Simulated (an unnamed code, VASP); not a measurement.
# Two plane-wave programs on CoSi

```
Co Si
1.0
     4.47184    0.00000    0.00000
     0.00000    4.47184    0.00000
     0.00000    0.00000    4.47184
Co Si
4 4
Direct
  0.14300 0.14300 0.14300
  0.35700 0.85700 0.64300
  0.64300 0.35700 0.85700
  0.85700 0.64300 0.35700
  0.84244 0.84244 0.84244
  0.65756 0.15756 0.34244
  0.34244 0.65756 0.15756
  0.15756 0.34244 0.65756
```

Alike in both runs: functional PBEsol; k mesh 8 × 8 × 8; occupations gaussian, width 0.1 eV; no spin polarisation.

The unnamed code relaxed the structure, and its values are those at the end. VASP's run is a single point on that final structure, the one shown.

|  | VASP | unnamed code |
| --- | --- | --- |
| version | VASP 6.6.1 | unnamed code |
| potentials or method | VASP PAW PBE potentials, release 64 (Co, Si) | scalar-relativistic, plane waves, PAW |
| plane-wave cutoff (eV) | 520 | 420 |
| valence electrons in the cell | 52 | 84 |

|  | VASP | unnamed code | unnamed code less VASP |
| --- | --- | --- | --- |
| gap on the k mesh at the Fermi level (eV) | none | none | - |
| pressure (GPa) | -12.0 | -12.2 | -0.17 |
| rms of the force components (eV/Å) | 0.006 | 0.004 | -0.0018 |

VASP's potentials were made for PBE, not for PBEsol. A gap of «none» marks a metal or a gap that the smearing closes. VASP's potentials hold 52 valence electrons a cell and the unnamed code's 84, so a difference there can come from the potentials and not from the codes. The unnamed code's warnings: stress scf threshold loose.

Run times:

- unnamed code: 25 s of wall time on 2 threads of an AMD EPYC 7R43 (Zen 3), started by `dft run input.yaml --threads 2 --pin off --max-ram 5120MiB --backend cpu --events-out ev --progress --plain --runs-dir out`.

Each run was timed once on a shared host, so it is rough. The unnamed code's time covers its whole relaxation, of 3 steps. The unnamed code was a development build. These times show the scale of the cost.
